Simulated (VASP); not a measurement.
Runs of VASP 6.6.1 on Bi2Se3. The structure is that of space group R-3m (No. 166), or close to it. The cells are those of the table. 

| task | cell | gap on the mesh (eV) | pressure (GPa) | largest force (eV/Å) |
| --- | --- | --- | --- | --- |
| electric field gradients | a = 9.858 Å, angles 25.0°, 5 atoms | 0.10 | -3.6 | 0.26 |
| single point | a = 9.829 Å, angles 23.8°, 5 atoms | (a) | 2.5 | 0.39 |
| single point | a = 9.858 Å, angles 25.0°, 5 atoms | 0.10 | -3.6 | 0.26 |
| electric field gradients | a = 9.840 Å, angles 24.3°, 5 atoms | 0.14 | -0.3 | 0.19 |

Alike in all rows: level PBEsol; potentials or basis VASP PAW PBE potentials, release 64 (Bi_d, Se); no spin polarisation; k mesh 6 × 6 × 6; cutoff (eV) 520; smearing fermi-dirac 0.03 eV.

Problem. Fill in the values left out.

Solution. (a) 0.17.

Caveats: the PAW data sets were made with another functional, which shifts forces and pressure a little; spin-orbit coupling is left out, which moves the levels of the heavy elements; the cell stands under tension (at least some runs).

A k mesh can miss the band edges, and the runs leave out spin-orbit coupling on Bi, Se.

Run times: 4 timed runs behind this (inputs of 5 atoms) took 9.3 to 13 min of wall time each, on one MPI rank of AMD EPYC 9R45 (Zen 5) or Intel Xeon Platinum 8259CL (Skylake/Cascade Lake). Launch command: `mpirun -np 1 vasp_std > vasp.out`. The hosts were shared with other jobs, which can slow a run.
